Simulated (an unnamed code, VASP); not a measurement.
**Two plane-wave programs on TaN**

```
Ta N
1.0
     0.00000    2.17427    2.17427
     2.17427    0.00000    2.17427
     2.17427    2.17427    0.00000
Ta N
1 1
Direct
  0.50000 0.50174 0.50000
  0.00000 0.97746 0.00000
```

Change from the starting cell: mode 4 frozen in at -0.049 Å and mode 6 at -0.049 Å (largest displacements).

Alike in both runs: task single point; functional LDA; k mesh 18 × 18 × 18; occupations gaussian, width 0.15 eV; no spin polarisation.

|  | VASP | unnamed code |
| --- | --- | --- |
| version | VASP 6.6.1 | unnamed code |
| potentials or method | VASP PAW LDA potentials, release 64 (Ta_sv_GW, N) | scalar-relativistic, plane waves, PAW |
| plane-wave cutoff (eV) | 700 | 520 |
| valence electrons in the cell | 18 | 18 |

```csv
,VASP,unnamed code,unnamed code less VASP
gap on the k mesh at the Fermi level (eV),none,none,-
pressure (GPa),2.1,1.0,-1.10
"traceless stress, the component that is largest in VASP (GPa)",-1.02,-1.02,+0.008
rms of the force components (eV/Å),0.390,0.382,-0.0082
```

LDA's correlation is that of Perdew and Zunger in VASP and of Perdew and Wang (1992) in the unnamed code. Atom by atom the forces differ by 0.008 eV/Å (rms over components). A gap of «none» marks a metal or a gap that the smearing closes.

Spin-orbit coupling is off throughout.

How long it took:

- unnamed code: 17 s of wall time on 1 thread of an Intel Xeon 6975P-C (Granite Rapids), started by `dft run input.yaml --threads 1 --pin off --max-ram 2048MiB --backend cpu --events-out ev --progress --plain --runs-dir out`.

Each run was timed once on a host shared with other jobs, which can slow it. A run may also have computed things that aren't shown. The unnamed code was a development build. These times show the scale of the cost.
